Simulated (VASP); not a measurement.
## TiO2: single point with PBE+D3(BJ)

TiO2, a slab with vacuum:

```
Ti O
1.0
     2.75500    0.00000    0.00000
    -1.37750    2.38590    0.00000
     0.00000    0.00000   32.00000
Ti O
1 2
Direct
  0.00000 0.00000 0.50000
  0.33333 0.66667 0.53797
  0.33333 0.66667 0.46203
```

* Program: VASP 6.6.1
* Task: single point
* Functional: PBE
* Dispersion: D3(BJ)
* Potentials or basis: VASP PAW PBE potentials, release 64 (Ti_sv, O)
* Cutoff: 520 eV
* k mesh: 12 × 12 × 1
* Occupations: gaussian, width 0.02 eV
* Spin: no spin polarisation
* Dipole correction: yes
* Further INCAR settings: ALGO = Normal; EDIFF = 1e-06; NBANDS = 19; NELMDL = -8

| Quantity | Value |
| --- | --- |
| Largest force | 1.828 eV/Å |
| Band gap on the k mesh | 1.51 eV (least direct gap 1.65 eV) |
| Dispersion energy per atom | -0.155 eV |

Forces on the atoms (eV/Å):
```
Ti   0.000  0.000  0.000
O    0.000  0.000 -1.828
O    0.000  0.000  1.828
```

Levels at points of the mesh, in eV from the valence-band top:
```tsv
k point	band 8	band 9	band 10	band 11	band 12	band 13	band 14	band 15	band 16	band 17
(0.00, 0.00, 0.00)	-1.92	-1.92	-0.78	-0.78	-0.39	3.14	4.41	4.41	4.91	4.91
(0.50, 0.00, 0.00)	-3.21	-2.68	-2.20	-0.68	-0.35	1.90	4.77	4.95	5.72	6.33
```

It took 85 s on 1 thread of Intel(R) Xeon(R) Platinum 8375C CPU @ 2.90GHz (Ice Lake), on a shared host, peak memory 0.31 GiB.
